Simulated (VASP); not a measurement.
# B2Ru3 (P4/mmm) in VASP: further runs, part 2 of 2

VASP 6.6.1. The steps go on from the part before.

### 3 Single point, PBE

This run uses another cell than the first one, of 17.90 Å³/atom.

INCAR reads:

```
SYSTEM = B2Ru3
PREC     = Accurate       ! precision mode
ENCUT    = 500            ! plane-wave cutoff, eV
EDIFF    = 1E-6           ! SCF threshold, eV
ISMEAR   = 0              ! smearing method
SIGMA    = 0.2            ! smearing width, eV
LREAL    = .FALSE.        ! projectors in reciprocal space
LASPH    = .TRUE.         ! aspherical terms in the spheres
NELM     = 120            ! most SCF steps
ALGO     = Normal         ! electronic algorithm
ISIF     = 2              ! what is computed and relaxed
LWAVE    = .FALSE.        ! write WAVECAR
LCHARG   = .FALSE.        ! write CHGCAR
GGA      = PE             ! functional
NBANDS   = 32             ! bands
GGA_COMPAT= .FALSE.
```

KPOINTS reads:

```
regular mesh
0
G
  4 4 5
  0 0 0
```

POSCAR reads:

```
B2Ru3
1.0
    4.6920786499      0.0000000000      0.0000000000
    0.0000000000      4.6920786499      0.0000000000
    0.0000000000      0.0000000000      4.0663767044
B Ru
2 3
Direct
    0.0000000000      0.5000000000      0.0000000000
    0.5000000000      0.0000000000      0.0000000000
    0.0000000000      0.0000000000      0.5000000000
    0.0000000000      0.5000000000      0.5000000000
    0.5000000000      0.0000000000      0.5000000000
```

Potentials or basis: VASP PAW PBE potentials, release 64 (B, Ru_pv).

Run with:

```sh
> cat potpaw_PBE.64/B/POTCAR potpaw_PBE.64/Ru_pv/POTCAR > POTCAR
> mpirun -np 1 vasp_std > vasp.out
```

OUTCAR:

```text
SYSTEM = B2Ru3
   PREC = Accurate
   ENCUT = 500
   EDIFF = 1E-6
   ISMEAR = 0
   LREAL = .FALSE.
   LASPH = .TRUE.
   NELM = 120
   ISIF = 2
   GGA = PE

 ion  position               nearest neighbor table
   1  0.000  0.500  0.000-   4 2.03   4 2.03
   2  0.500  0.000  0.000-   5 2.03   5 2.03
   3  0.000  0.000  0.500-   4 2.35   5 2.35   4 2.35   5 2.35
   4  0.000  0.500  0.500-   1 2.03   1 2.03   3 2.35   3 2.35   5 3.32   5 3.32   5 3.32   5 3.32

   5  0.500  0.000  0.500-   2 2.03   2 2.03   3 2.35   3 2.35   4 3.32   4 3.32   4 3.32   4 3.32

  LATTYP: Found a simple tetragonal cell.
 ALAT       =     4.6920786499
 C/A-ratio  =     0.8666471745

  Lattice vectors:

 A1 = (   4.6920786499,   0.0000000000,   0.0000000000)
 A2 = (   0.0000000000,   4.6920786499,   0.0000000000)
 A3 = (   0.0000000000,   0.0000000000,   4.0663767044)

Analysis of symmetry for initial positions (statically):
=====================================================================
 Subroutine PRICEL returns:
 Original cell was already a primitive cell.

 Routine SETGRP: Setting up the symmetry group for a
 simple tetragonal supercell.

 Subroutine GETGRP returns: Found 16 space group operations
 (whereof 16 operations were pure point group operations)
 out of a pool of 16 trial point group operations.

The static configuration has the point symmetry D_4h.

Analysis of symmetry for dynamics (positions and initial velocities):
=====================================================================
 Subroutine PRICEL returns:
 Original cell was already a primitive cell.

 Routine SETGRP: Setting up the symmetry group for a
 simple tetragonal supercell.

[... 118 lines left out ...]
   ISMEAR =     0;   SIGMA  =   0.20  broadening in eV -4-tet -1-fermi 0-gaus
   EFERMI_NEDOS =   21; number of points for ismear=-14 and -15
   IALGO  =     38    algorithm
   IMIX   =      4    mixing-type and parameters
     AMIX     =   0.40;   BMIX     =  1.00
     AMIX_MAG =   1.60;   BMIX_MAG =  1.00
  volume/ion in A,a.u.               =      17.90       120.83
  Fermi-wavevector in a.u.,A,eV,Ry     =   1.329972  2.513283 24.066335  1.768826
  Thomas-Fermi vector in A             =   2.459094
   LORBIT       =      0    0 simple, 1 ext, 2 COOP (PROOUT), +10 PAW based schemes
   GGA     = PE    functional components
   LHFCALC =     F    Hartree Fock is set to
   AEXX    =    0.0000 exact exchange contribution
   IVDW    =     0    specifies the selected vdW correction
   LEPSILON=     F    determine dielectric tensor
   LRPA    =     F    only Hartree local field effects (RPA)
 non-spin polarized calculation
 Gauss-broadening in eV      SIGMA  =   0.20
  energy-cutoff  :      500.00
  volume of cell :       89.52
 maximum number of plane-waves:      2298
 NGX is ok and might be reduce to    36

 number of electron      47.9999999 magnetization

 Free energy of the ion-electron system (eV)
  ---------------------------------------------------
  ext. energy  EPLUGINS =         0.00000000
  ---------------------------------------------------
  free energy    TOTEN  =       -32.21871657 eV

  energy without entropy =      -32.09551327  energy(sigma->0) =      -32.15711492

 E-fermi :   4.9654     XC(G=0): -10.5310

 val. band max:        4.9616610995   @ k =   0.5000   0.5000   0.2000
 cond. band min:       4.9954808204   @ k =   0.5000   0.2500   0.4000
 fundamental gap:      0.0338197209
 Fermi energy:         4.9654130707

 k-point     1 :       0.0000    0.0000    0.0000
  band No.  band energies     occupation
      1     -39.0580      2.00000
      2     -39.0580      2.00000
      3     -37.8537      2.00000
      4     -37.5892      2.00000
      5     -37.5054      2.00000
      6     -37.3604      2.00000
[... 619 lines left out ...]
     31       8.0380      0.00000
     32       9.1523      0.00000

------------------------ aborting loop because EDIFF is reached ----------------------------------------

  FORCE on cell =-STRESS in cart. coord.  units (eV):
  Direction    XX          YY          ZZ          XY          YZ          ZX
  --------------------------------------------------------------------------------------
  -------------------------------------------------------------------------------------
  Total        0.0675143      0.0675143      0.0011802      0.0000000      0.0000000     -0.0000000
  in kB        1.2082808      1.2082808      0.0211216      0.0000000      0.0000000     -0.0000000
  external PRESSURE =       0.8125611 kB  Pullay stress =       0.0000000 kB

 VOLUME and BASIS-vectors are now :
 -----------------------------------------------------------------------------
  energy-cutoff  :      500.00
  volume of cell :       89.52
      direct lattice vectors                 reciprocal lattice vectors
     4.692078650  0.000000000  0.000000000     0.213125157  0.000000000  0.000000000
     0.000000000  4.692078650  0.000000000     0.000000000  0.213125157  0.000000000
     0.000000000  0.000000000  4.066376704     0.000000000  0.000000000  0.245919174

 POSITION                                       TOTAL-FORCE (eV/Angst)
 -----------------------------------------------------------------------------------
      0.00000      2.34604      0.00000         0.000000      0.000000      0.000000
      2.34604      0.00000      0.00000         0.000000      0.000000      0.000000
      0.00000      0.00000      2.03319         0.000000      0.000000      0.000000
      0.00000      2.34604      2.03319         0.000000      0.000000      0.000000
      2.34604      0.00000      2.03319         0.000000      0.000000      0.000000
 -----------------------------------------------------------------------------------
    total drift:                                0.000000      0.000000      0.000000

  FREE ENERGIE OF THE ION-ELECTRON SYSTEM (eV)
  ---------------------------------------------------
  free  energy   TOTEN  =       -32.2187165701 eV

  energy  without entropy=      -32.0955132681  energy(sigma->0) =      -32.15711492
```

stdout:

```text
POSCAR found type information on POSCAR B Ru
 POSCAR found :  2 types and       5 ions
 scaLAPACK will be used
 LDA part: xc-table for (Slater+PW92), standard interpolation
 POSCAR, INCAR and KPOINTS ok, starting setup
 FFT: planning ... GRIDC
 FFT: planning ... GRID_SOFT
 FFT: planning ... GRID
 WAVECAR not read
 entering main loop
```

It took 75 s on 1 thread of Intel Xeon 8259CL, shared host; peak memory 0.2 GiB.

Results:

* Free energy: -32.2187 eV
* Pressure: 0.1 GPa
* Band gap on the k mesh: zero (bands 24 and 25 overlap by 1.95 eV)

### 4 Single point, PBE

This run uses another cell than the first one, of 17.84 Å³/atom.

INCAR reads:

```
SYSTEM = B2Ru3
ALGO     = Normal         ! electronic algorithm
EDIFF    = 1E-6           ! SCF threshold, eV
ENCUT    = 500            ! plane-wave cutoff, eV
GGA      = PE             ! functional
GGA_COMPAT= .False.      
ISIF     = 2              ! what is computed and relaxed
ISMEAR   = 0              ! smearing method
LASPH    = .True.         ! aspherical terms in the spheres
LCHARG   = .True.         ! write CHGCAR
LELF     = .True.         ! ELF
LREAL    = .False.        ! projectors in reciprocal space
LVHAR    = .True.       
LWAVE    = .False.        ! write WAVECAR
NBANDS   = 32             ! bands
NELM     = 120            ! most SCF steps
PREC     = Accurate       ! precision mode
SIGMA    = 0.2            ! smearing width, eV
```

KPOINTS reads:

```
k-points
0
Gamma
  4 4 4
  0 0 0
```

POSCAR reads:

```
B2Ru3
1.0
    4.6830202964      0.0000000000      0.0000000000
    0.0000000000      4.6830202964      0.0000000000
    0.0000000000      0.0000000000      4.0667117452
B Ru
2 3
Direct
    0.5000000000      0.0000000000      0.5000000000
    0.0000000000      0.5000000000      0.5000000000
    0.5000000000      0.0000000000      0.0000000000
    0.0000000000      0.5000000000      0.0000000000
    0.0000000000      0.0000000000      0.0000000000
```

Potentials or basis: VASP PAW PBE potentials, release 64 (B, Ru_pv).

Run with:

```sh
> cat potpaw_PBE.64/B/POTCAR potpaw_PBE.64/Ru_pv/POTCAR > POTCAR
> mpirun -np 1 vasp_std > vasp.out
```

OUTCAR:

```text
SYSTEM = B2Ru3
   EDIFF = 1E-6
   ENCUT = 500
   GGA = PE
   ISIF = 2
   ISMEAR = 0
   LASPH = .True.
   LREAL = .False.
   NELM = 120
   PREC = Accurate

 ion  position               nearest neighbor table
   1  0.500  0.000  0.500-   3 2.03   3 2.03
   2  0.000  0.500  0.500-   4 2.03   4 2.03
   3  0.500  0.000  0.000-   1 2.03   1 2.03   5 2.34   5 2.34   4 3.31   4 3.31   4 3.31   4 3.31

   4  0.000  0.500  0.000-   2 2.03   2 2.03   5 2.34   5 2.34   3 3.31   3 3.31   3 3.31   3 3.31

   5  0.000  0.000  0.000-   3 2.34   4 2.34   4 2.34   3 2.34

  LATTYP: Found a simple tetragonal cell.
 ALAT       =     4.6830202964
 C/A-ratio  =     0.8683950715

  Lattice vectors:

 A1 = (   4.6830202964,   0.0000000000,   0.0000000000)
 A2 = (   0.0000000000,   4.6830202964,   0.0000000000)
 A3 = (   0.0000000000,   0.0000000000,   4.0667117452)

Analysis of symmetry for initial positions (statically):
[... 170 lines left out ...]

  energy without entropy =      -32.14414700  energy(sigma->0) =      -32.20709820

 E-fermi :   4.9959     XC(G=0): -10.5489

 val. band max:        4.9772204166   @ k =   0.2500   0.2500   0.2500
 cond. band min:       4.9984271819   @ k =   0.2500   0.0000   0.5000
 fundamental gap:      0.0212067653
 Fermi energy:         4.9958738445

 k-point     1 :       0.0000    0.0000    0.0000
  band No.  band energies     occupation
      1     -39.0533      2.00000
      2     -39.0533      2.00000
      3     -37.8530      2.00000
      4     -37.5377      2.00000
      5     -37.4666      2.00000
      6     -37.3210      2.00000
[... 619 lines left out ...]
     31       8.2999      0.00000
     32       8.3080      0.00000

------------------------ aborting loop because EDIFF is reached ----------------------------------------

  FORCE on cell =-STRESS in cart. coord.  units (eV):
  Direction    XX          YY          ZZ          XY          YZ          ZX
  --------------------------------------------------------------------------------------
  -------------------------------------------------------------------------------------
  Total        0.4589695      0.4589695      0.0627894      0.0000000     -0.0000000     -0.0000000
  in kB        8.2451573      8.2451573      1.1279801      0.0000000     -0.0000000     -0.0000000
  external PRESSURE =       5.8727649 kB  Pullay stress =       0.0000000 kB

 VOLUME and BASIS-vectors are now :
 -----------------------------------------------------------------------------
  energy-cutoff  :      500.00
  volume of cell :       89.19
      direct lattice vectors                 reciprocal lattice vectors
     4.683020296  0.000000000  0.000000000     0.213537405  0.000000000  0.000000000
     0.000000000  4.683020296  0.000000000     0.000000000  0.213537405  0.000000000
     0.000000000  0.000000000  4.066711745     0.000000000  0.000000000  0.245898914

 POSITION                                       TOTAL-FORCE (eV/Angst)
 -----------------------------------------------------------------------------------
      2.34151      0.00000      2.03336         0.000000      0.000000      0.000000
      0.00000      2.34151      2.03336         0.000000      0.000000      0.000000
      2.34151      0.00000      0.00000         0.000000      0.000000      0.000000
      0.00000      2.34151      0.00000         0.000000      0.000000      0.000000
      0.00000      0.00000      0.00000         0.000000      0.000000      0.000000
 -----------------------------------------------------------------------------------
    total drift:                                0.000000      0.000000     -0.000000

  FREE ENERGIE OF THE ION-ELECTRON SYSTEM (eV)
  ---------------------------------------------------
  free  energy   TOTEN  =       -32.2700494062 eV

  energy  without entropy=      -32.1441469967  energy(sigma->0) =      -32.20709820
```

Wall time 32 s (1 thread of Intel Xeon 8481C, shared host); peak memory 0.2 GiB.

What came out:

| Item | Value |
| --- | --- |
| Free energy | -32.2700 eV |
| Pressure | 0.6 GPa |
| Band gap on the k mesh | zero (bands 24 and 25 overlap by 1.97 eV) |

Stress tensor (GPa, compression positive):
```
0.82 0.00 0.00
0.00 0.82 0.00
0.00 0.00 0.11
```

Caveat: the k points lie up to 0.39 Å⁻¹ apart, too coarse for converged energies and pressures of a metal.

### 5 The runs side by side

| cell | k mesh | gap on the mesh (eV) | pressure (GPa) |
| --- | --- | --- | --- |
| a = 3.657, b = 3.657, c = 4.222 Å, 5 atoms, atomic positions A | 4 × 4 × 4 | none | 0.1 |
| a = 4.692, b = 4.692, c = 4.066 Å, 5 atoms, atomic positions B | 4 × 4 × 5 | none | 0.1 |
| a = 4.683, b = 4.683, c = 4.067 Å, 5 atoms, atomic positions B | 4 × 4 × 4 | none | 0.6 |

Alike in all rows: task single point; level PBE; potentials or basis VASP PAW PBE potentials, release 64 (B, Ru_pv); no spin polarisation; cutoff (eV) 500; smearing gaussian 0.2 eV.

Caveats: some runs use coarse meshes.

Absolute energies hang on the potentials; compare differences alone.

The gap in the log of VASP goes by the Fermi energy; the results here count the filled bands.